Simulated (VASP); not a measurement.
# LaTiF6 (R-3m) in VASP: single point with r2SCAN

Aim: the single point of LaTiF6 with r2SCAN.

All numbers are computed with VASP 6.6.1; they aren't measurements. Logs are shortened: lines on timing, memory, paths and dates and some standing lists are left out, and cuts for length are marked.

## 1. The cell of the first run

It takes space group R-3m (No. 166, trigonal). The conventional cell has a = 7.151 Å, b = 7.151 Å, c = 6.728 Å, α = 90.00°, β = 90.00°, γ = 120.00°. La (site symmetry -3m) has 12 F at 2.64 to 2.75 Å and 2 Ti at 3.36 Å within 3.5 Å. Ti (site symmetry -3m) has 6 F at 1.82 Å within 2.4 Å. Within 2.4 Å of F (site symmetry m) lie 1 Ti at 1.82 Å.

## 2. Single point, r2SCAN

File POSCAR:

```
LaTiF6
1.0
    3.5754371200      2.0642818300      2.2427810200
   -3.5754371200      2.0642818300      2.2427810200
    0.0000000000     -4.1285636500      2.2427810200
La Ti F
1 1 6
Direct
    0.5000000000      0.5000000000      0.5000000000
    0.0000000000      0.0000000000      0.0000000000
    0.2760000000      0.9160000000      0.2760000000
    0.2760000000      0.2760000000      0.9160000000
    0.9160000000      0.2760000000      0.2760000000
    0.7240000000      0.0840000000      0.7240000000
    0.0840000000      0.7240000000      0.7240000000
    0.7240000000      0.7240000000      0.0840000000
```

File INCAR.step1:

```
ALGO     = Normal         # electronic algorithm
EDIFF    = 1E-5           # SCF threshold, eV
ENCUT    = 660            # plane-wave cutoff, eV
GGA      = PE             # functional
GGA_COMPAT= False        
ISMEAR   = 1              # smearing method
LASPH    = True           # aspherical terms in the spheres
LCHARG   = False          # write CHGCAR
LMAXMIX  = 6              # l up to which the mixer works
LREAL    = False          # projectors in reciprocal space
LWAVE    = True           # write WAVECAR
NBANDS   = 42             # bands
NELM     = 200            # most SCF steps
PREC     = Accurate       # precision mode
SIGMA    = 0.0831         # smearing width, eV
```

File INCAR.step2:

```
ALGO     = Normal         # electronic algorithm
EDIFF    = 1E-6           # SCF threshold, eV
ENCUT    = 660            # plane-wave cutoff, eV
GGA_COMPAT= False        
ISIF     = 2              # what is computed and relaxed
ISMEAR   = 1              # smearing method
ISTART   = 1            
LASPH    = True           # aspherical terms in the spheres
LCHARG   = False          # write CHGCAR
LMAXMIX  = 6              # l up to which the mixer works
LMIXTAU  = True         
LREAL    = False          # projectors in reciprocal space
LWAVE    = False          # write WAVECAR
METAGGA  = R2SCAN         # meta-GGA
NBANDS   = 42             # bands
NELM     = 200            # most SCF steps
PREC     = Accurate       # precision mode
SIGMA    = 0.0831         # smearing width, eV
```

File KPOINTS:

```
k-points
0
Gamma
  5 5 5
```

Potentials or basis: VASP PAW PBE potentials, release 64 (La, Ti_sv, F).

Launch:

```
> cat potpaw_PBE.64/La/POTCAR potpaw_PBE.64/Ti_sv/POTCAR potpaw_PBE.64/F/POTCAR > POTCAR
> cp INCAR.step1 INCAR
> mpirun -np 1 vasp_std > vasp.out
> cp INCAR.step2 INCAR
> mpirun -np 1 vasp_std > vasp.out
```

OUTCAR:

```text
EDIFF = 1E-6
   ENCUT = 660
   ISIF = 2
   ISMEAR = 1
   ISTART = 1
   LASPH = True
   LREAL = False
   METAGGA = R2SCAN
   NELM = 200
   PREC = Accurate

 ion  position               nearest neighbor table
   1  0.500  0.500  0.500-   3 2.64   5 2.64   6 2.64   7 2.64   4 2.64   8 2.64   7 2.75   6 2.75
                             3 2.75   5 2.75   8 2.75   4 2.75
   2  0.000  0.000  0.000-   3 1.82   5 1.82   6 1.82   7 1.82   4 1.82   8 1.82
   3  0.276  0.916  0.276-   2 1.82   1 2.64   1 2.75
   4  0.276  0.276  0.916-   2 1.82   1 2.64   1 2.75
   5  0.916  0.276  0.276-   2 1.82   1 2.64   1 2.75
   6  0.724  0.084  0.724-   2 1.82   1 2.64   1 2.75
   7  0.084  0.724  0.724-   2 1.82   1 2.64   1 2.75
   8  0.724  0.724  0.084-   2 1.82   1 2.64   1 2.75

  LATTYP: Found a trigonal (rhomboedric) cell.
 ALAT       =     4.6984121548
 COS(alpha) =    -0.1582066716

  Lattice vectors:

 A1 = (   3.5754371200,   2.0642818300,   2.2427810200)
 A2 = (  -3.5754371200,   2.0642818300,   2.2427810200)
 A3 = (   0.0000000000,  -4.1285636500,   2.2427810200)

Analysis of symmetry for initial positions (statically):
=====================================================================
 Subroutine PRICEL returns:
 Original cell was already a primitive cell.

 Routine SETGRP: Setting up the symmetry group for a
 trigonal (rhombohedral) supercell.

 Subroutine GETGRP returns: Found 12 space group operations
 (whereof 12 operations were pure point group operations)
 out of a pool of 12 trial point group operations.

The static configuration has the point symmetry D_3d.

Analysis of symmetry for dynamics (positions and initial velocities):
=====================================================================
 Subroutine PRICEL returns:
 Original cell was already a primitive cell.

 Routine SETGRP: Setting up the symmetry group for a
 trigonal (rhombohedral) supercell.

 Subroutine GETGRP returns: Found 12 space group operations
 (whereof 12 operations were pure point group operations)
 out of a pool of 12 trial point group operations.

The dynamic configuration has the point symmetry D_3d.

 Subroutine INISYM returns: Found 12 space group operations
 (whereof 12 operations are pure point group operations),
 and found     1 'primitive' translations

----------------------------------------------------------------------------------------

                                     Primitive cell

  volume of cell :      99.3199

  direct lattice vectors                    reciprocal lattice vectors
     3.575437120  2.064281830  2.242781020     0.139843041  0.080738330  0.148625002
    -3.575437120  2.064281830  2.242781020    -0.139843041  0.080738330  0.148625002
     0.000000000 -4.128563650  2.242781020     0.000000000 -0.161476659  0.148625002

  length of vectors
     4.698412155  4.698412155  4.698415107     0.219463312  0.219463312  0.219463215

  position of ions in fractional coordinates (direct lattice)
     0.500000000  0.500000000  0.500000000
     0.000000000  0.000000000  0.000000000
     0.276000000  0.916000000  0.276000000
     0.276000000  0.276000000  0.916000000
     0.916000000  0.276000000  0.276000000
     0.724000000  0.084000000  0.724000000
     0.084000000  0.724000000  0.724000000
     0.724000000  0.724000000  0.084000000

  ion indices of the primitive-cell ions
   primitive index   ion index
                 1           1
                 2           2
                 3           3
                 4           4
                 5           5
                 6           6
                 7           7
                 8           8

----------------------------------------------------------------------------------------

 KPOINTS: k-points

Automatic generation of k-mesh.
 Grid dimensions read from file:
 generate k-points for:    5    5    5

 Generating k-lattice:

  Cartesian coordinates                     Fractional coordinates (reciprocal lattice)
     0.027968608  0.016147666  0.029725000     0.200000000  0.000000000  0.000000000
    -0.027968608  0.016147666  0.029725000     0.000000000  0.200000000  0.000000000
     0.000000000 -0.032295332  0.029725000     0.000000000  0.000000000  0.200000000

  Length of vectors
     0.043892662  0.043892662  0.043892643

  Shift w.r.t. Gamma in fractional coordinates (k-lattice)
     0.000000000  0.000000000  0.000000000

 Subroutine IBZKPT returns following result:
 ===========================================

 Found     19 irreducible k-points:

 Following reciprocal coordinates:
            Coordinates               Weight
  0.000000  0.000000  0.000000      1.000000
  0.200000 -0.000000  0.000000      6.000000
  0.400000 -0.000000  0.000000      6.000000
  0.200000  0.200000  0.000000      6.000000
  0.400000  0.200000  0.000000     12.000000
 -0.400000  0.200000 -0.000000     12.000000
[... 11 lines left out ...]
  0.400000  0.400000  0.400000      2.000000
 -0.400000  0.400000  0.400000      6.000000
   k-points           NKPTS =     19   k-points in BZ     NKDIM =     19   number of bands    NBANDS=     42
   number of dos      NEDOS =    301   number of ions     NIONS =      8
   total plane-waves  NPLWV =  64000
   dimension x,y,z NGX =    40 NGY =   40 NGZ =   40
   dimension x,y,z NGXF=    80 NGYF=   80 NGZF=   80
   ions per type =               1   1   6
   NGX,Y,Z   is equivalent  to a cutoff of  14.15, 14.15, 14.15 a.u.
   NGXF,Y,Z  is equivalent  to a cutoff of  28.31, 28.31, 28.31 a.u.
 SYSTEM =  unknown system
   PREC   = accura    normal or accurate (medium, high low for compatibility)
   ISTART =      1    job   : 0-new  1-cont  2-samecut
   ICHARG =      0    charge: 1-file 2-atom 10-const
   ISPIN  =      1    spin polarized calculation?
   LNONCOLLINEAR =      F non collinear calculations
   LSORBIT =      F    spin-orbit coupling
   LASPH  =      T    aspherical Exc in radial PAW
   ENCUT  =  660.0 eV  48.51 Ry    6.96 a.u.   9.84  9.84  9.84*2*pi/ulx,y,z
   NELM   =    200;   NELMIN=  2; NELMDL=  0     # of ELM steps
   EDIFF  = 0.1E-05   stopping-criterion for ELM
   LREAL  =      F    real-space projection
   EDIFFG = 0.1E-04   stopping-criterion for IOM
   NSW    =      0    number of steps for IOM
   IBRION =     -1    ionic relax: 0-MD 1-quasi-New 2-CG
   NFREE  =      0    steps in history (QN), initial steepest desc. (CG)
   ISIF   =      2    stress and relaxation
   ISYM   =      2    0-nonsym 1-usesym 2-fastsym
   POTIM  = 0.5000    time-step for ionic-motion
   TEBEG  =    0.0;   TEEND  =   0.0 temperature during run
   PSTRESS=    0.0 pullay stress
   NELECT =      65.0000    total number of electrons
   NUPDOWN=      -1.0000    fix difference up-down
   EMIN   =  10.00;   EMAX   =-10.00  energy-range for DOS
   EFERMI =   0.00;   METHOD = LEGACY
   ISMEAR =     1;   SIGMA  =   0.08  broadening in eV -4-tet -1-fermi 0-gaus
   EFERMI_NEDOS =   21; number of points for ismear=-14 and -15
   IALGO  =     38    algorithm
   IMIX   =      4    mixing-type and parameters
     AMIX     =   0.40;   BMIX     =  1.00
     AMIX_MAG =   1.60;   BMIX_MAG =  1.00
  volume/ion in A,a.u.               =      12.41        83.78
  Fermi-wavevector in a.u.,A,eV,Ry     =   1.421348  2.685959 27.486913  2.020231
  Thomas-Fermi vector in A             =   2.542167
   LORBIT       =      0    0 simple, 1 ext, 2 COOP (PROOUT), +10 PAW based schemes
   METAGGA = R2SCAN    functional components
   LHFCALC =     F    Hartree Fock is set to
   AEXX    =    0.0000 exact exchange contribution
   IVDW    =     0    specifies the selected vdW correction
   LEPSILON=     F    determine dielectric tensor
   LRPA    =     F    only Hartree local field effects (RPA)
 non-spin polarized calculation
 Methfessel and Paxton  Order N= 1 SIGMA  =   0.08
  energy-cutoff  :      660.00
  volume of cell :       99.32
 maximum number of plane-waves:      3837
   NGX = 19   NGY = 19   NGZ = 19

 number of electron      64.9999989 magnetization

 Free energy of the ion-electron system (eV)
  ---------------------------------------------------
  ext. energy  EPLUGINS =         0.00000000
  ---------------------------------------------------
  free energy    TOTEN  =       -91.53271694 eV

  energy without entropy =      -91.53246837  energy(sigma->0) =      -91.53263408

 E-fermi :   7.8844     XC(G=0): -10.9539

 val. band max:        7.8437529150   @ k =  -0.2000   0.4000   0.2000
 cond. band min:       7.8999606955   @ k =   0.4000   0.2000   0.0000
 fundamental gap:      0.0562077804
 Fermi energy:         7.8843783591

 k-point     1 :       0.0000    0.0000    0.0000
  band No.  band energies     occupation
      1     -54.0345      2.00000
      2     -29.7820      2.00000
      3     -29.7820      2.00000
      4     -29.4682      2.00000
      5     -28.3644      2.00000
      6     -20.9211      2.00000
[... 34 lines left out ...]
     41       8.5729     -0.00000
     42       8.5729     -0.00000

 k-point     2 :       0.2000   -0.0000    0.0000
  band No.  band energies     occupation
      1     -54.0345      2.00000
      2     -29.7840      2.00000
      3     -29.7817      2.00000
      4     -29.4733      2.00000
      5     -28.3515      2.00000
      6     -20.9063      2.00000
[... 34 lines left out ...]
     41       8.5729     -0.00000
     42       8.6065     -0.00000

 k-point     3 :       0.4000   -0.0000    0.0000
  band No.  band energies     occupation
      1     -54.0344      2.00000
      2     -29.7872      2.00000
      3     -29.7811      2.00000
      4     -29.4813      2.00000
      5     -28.3309      2.00000
      6     -20.8954      2.00000
[... 672 lines left out ...]
      4     -29.4729      2.00000
      5     -28.3213      2.00000
      6     -20.6479      2.00000
[... 34 lines left out ...]
     41       8.6475     -0.00000
     42       8.6475     -0.00000

 k-point    19 :      -0.4000    0.4000    0.4000
  band No.  band energies     occupation
      1     -54.0344      2.00000
      2     -29.7842      2.00000
      3     -29.7838      2.00000
      4     -29.4753      2.00000
      5     -28.3172      2.00000
      6     -20.6905      2.00000
[... 34 lines left out ...]
     41       8.6786     -0.00000
     42       8.7181     -0.00000

------------------------ aborting loop because EDIFF is reached ----------------------------------------

  FORCE on cell =-STRESS in cart. coord.  units (eV):
  Direction    XX          YY          ZZ          XY          YZ          ZX
  --------------------------------------------------------------------------------------
  -------------------------------------------------------------------------------------
  Total        8.1095644      8.1095821      8.5241632      0.0000000      0.0000000      0.0000000
  in kB      130.8193102    130.8195945    137.5074039      0.0000000      0.0000002      0.0000000
  external PRESSURE =     133.0487695 kB  Pullay stress =       0.0000000 kB

 VOLUME and BASIS-vectors are now :
 -----------------------------------------------------------------------------
  energy-cutoff  :      660.00
  volume of cell :       99.32
      direct lattice vectors                 reciprocal lattice vectors
     3.575437120  2.064281830  2.242781020     0.139843041  0.080738330  0.148625002
    -3.575437120  2.064281830  2.242781020    -0.139843041  0.080738330  0.148625002
     0.000000000 -4.128563650  2.242781020     0.000000000 -0.161476659  0.148625002

 POSITION                                       TOTAL-FORCE (eV/Angst)
 -----------------------------------------------------------------------------------
      0.00000      0.00000      3.36417         0.000000     -0.000000      0.000000
      0.00000      0.00000      0.00000         0.000000     -0.000000      0.000000
     -2.28828      1.32114      3.29240         2.128347     -1.228803      1.839890
      0.00000     -2.64228      3.29240         0.000000      2.457606      1.839890
      2.28828      1.32114      3.29240        -2.128347     -1.228803      1.839890
      2.28828     -1.32114      3.43594        -2.128347      1.228803     -1.839890
     -2.28828     -1.32114      3.43594         2.128347      1.228803     -1.839890
      0.00000      2.64228      3.43594         0.000000     -2.457606     -1.839890
 -----------------------------------------------------------------------------------
    total drift:                                0.000000      0.000000      0.000000

  FREE ENERGIE OF THE ION-ELECTRON SYSTEM (eV)
  ---------------------------------------------------
  free  energy   TOTEN  =       -91.5327169350 eV

  energy  without entropy=      -91.5324683716  energy(sigma->0) =      -91.53263408
```

Wall time 8.6 min (1 thread of Intel Xeon (Emerald Rapids), shared host); peak memory 0.34 GiB.

What came out:

```yaml
Free_energy: -91.5327 eV
Pressure: 13.3 GPa
Largest_force: 3.070 eV/Å
Band_gap_on_the_k_mesh: zero (an odd number of electrons rules out a gap without spin polarisation)
```

Forces on the atoms (eV/Å):
```
La   0.000  0.000  0.000
Ti   0.000  0.000  0.000
F    2.128 -1.229  1.840
F    0.000  2.458  1.840
F   -2.128 -1.229  1.840
F   -2.128  1.229 -1.840
F    2.128  1.229 -1.840
F    0.000 -2.458 -1.840
```

Levels at points of the mesh, in eV from the Fermi level:
```tsv
k point	band 30	band 31	band 32	band 33	band 34	band 35
(0.00, 0.00, 0.00)	-7.28	-7.28	-6.75	0.31	0.32	0.32
```

Caveat: the cell stands under pressure; the PAW data sets were made with another functional, which shifts forces and pressure a little; spin-orbit coupling is left out, which moves the levels of the heavy elements; an odd number of electrons without spin polarisation forces a metal; a magnetic or distorted state may lie lower; semilocal functionals often make such compounds metallic where correlation or magnetic order opens a gap, which also shifts bond lengths.

The gap in the log of VASP goes by the Fermi energy; the results here count the filled bands.